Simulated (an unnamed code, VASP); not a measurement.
**Two plane-wave programs on SnO**

```xyz
8
Lattice="3.8202 0.0000 0.0000 0.0000 3.8202 0.0000 0.0000 0.0000 22.2261" Properties=species:S:1:pos:R:3 pbc="T T T"
Sn    1.9101    0.0000    4.5000
Sn    0.0000    1.9101    6.8630
Sn    0.0000    3.3426   11.0630
Sn    1.9101    1.4326   13.4261
O     0.0000    0.0000    5.6815
O     1.9101    1.9101    5.6815
O     1.9101    3.3426   12.2446
O     0.0000    1.4326   12.2446
```

Alike in both runs: task single point; functional PBE; dispersion D3(BJ); k mesh 7 × 7 × 1; occupations gaussian, width 0.05 eV; no spin polarisation.

```csv
,VASP,unnamed code
version,VASP 6.6.1,unnamed code
potentials or method,"VASP PAW PBE potentials, release 64 (Sn_d, O)","scalar-relativistic, plane waves, PAW"
plane-wave cutoff (eV),520,420
valence electrons in the cell,80,80
```

```csv
,VASP,unnamed code,unnamed code less VASP
gap on the k mesh at the Fermi level (eV),2.47,2.47,+0.007
least direct gap on the mesh (eV),2.57,2.61,+0.043
rms of the force components (eV/Å),0.044,0.012,-0.0316
```

Cost of the runs:

|  | VASP | unnamed code |
| --- | --- | --- |
| wall time | not given | 31 s |
| run on | 1 core | 1 thread |
| processor | virtual AMD Turin | Arm Neoverse V1 |
| launch command | `mpirun -np 1 vasp_std > vasp.out` | `dft run input.yaml --threads 1 --pin off --max-ram 3072MiB --backend cpu --events-out ev --progress --plain --runs-dir out` |

Each run was timed once on a host shared with other jobs, which can slow it. A run may also have computed things that aren't shown. The unnamed code was a development build. These times show the scale of the cost.
